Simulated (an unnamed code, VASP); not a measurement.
**Two plane-wave programs on Zr3SiO8**

```
Si Zr O
1.0
     3.53962    3.53962    0.00000
    -3.53962    3.53962    0.00000
     0.00000    0.00000    5.01519
Si Zr O
1 3 8
Cartesian
  -1.7698 1.7698 2.5076
  1.7698 1.7698 2.5076
  0.0000 0.0000 0.0000
  0.0000 3.5396 0.0000
  -0.3974 1.7698 3.4777
  0.3974 5.3094 3.4777
  -1.7698 3.9225 4.0334
  1.7698 3.1567 4.0334
  -1.7698 3.1422 1.5375
  1.7698 3.9370 1.5375
  0.3829 1.7698 0.9818
  -0.3829 5.3094 0.9818
```

Alike in both runs: functional PBEsol; k mesh 4 × 4 × 4; occupations gaussian, width 0.1 eV; no spin polarisation.

The unnamed code relaxed the structure, and its values are those at the end. VASP's run is a single point on that final structure, the one shown.

|  | VASP | unnamed code |
| --- | --- | --- |
| version | VASP 6.6.1 | unnamed code |
| potentials or method | VASP PAW PBE potentials, release 64 (Si, Zr_sv, O) | scalar-relativistic, plane waves, PAW |
| plane-wave cutoff (eV) | 600 | 420 |
| valence electrons in the cell | 88 | 88 |

The unnamed code gave:

| Quantity | Value |
| --- | --- |
| gap on the k mesh at the Fermi level (eV) | 3.93 |
| least direct gap on the mesh (eV) | 3.97 |
| pressure (GPa) | -0.1 |
| rms of the force components (eV/Å) | 0.005 |

Q: Estimate VASP's values.

A: gap on the k mesh at the Fermi level (eV): 3.92; least direct gap on the mesh (eV): 3.97; pressure (GPa): 0.2; rms of the force components (eV/Å): 0.020.

VASP's potentials were made for PBE, not for PBEsol, and the unnamed code warns of the same on its side. The functional is the same, so the differences come from potentials, cutoffs and numerics.

Cost of the runs:

|  | unnamed code | VASP |
| --- | --- | --- |
| wall time | 6.9 s | not given |
| run on | 8 threads | 1 core |
| processor | Intel Xeon 6975P-C (Granite Rapids) | virtual AMD Turin |
| launch command | `dft run input.yaml --threads 8 --pin off --max-ram 20480MiB --backend cpu --events-out ev --progress --plain --runs-dir out` | `mpirun -np 1 vasp_std > vasp.out` |

Each run was timed once on a host shared with other jobs, which can slow it. The unnamed code's time covers its whole relaxation, of 7 steps. The unnamed code was a development build.
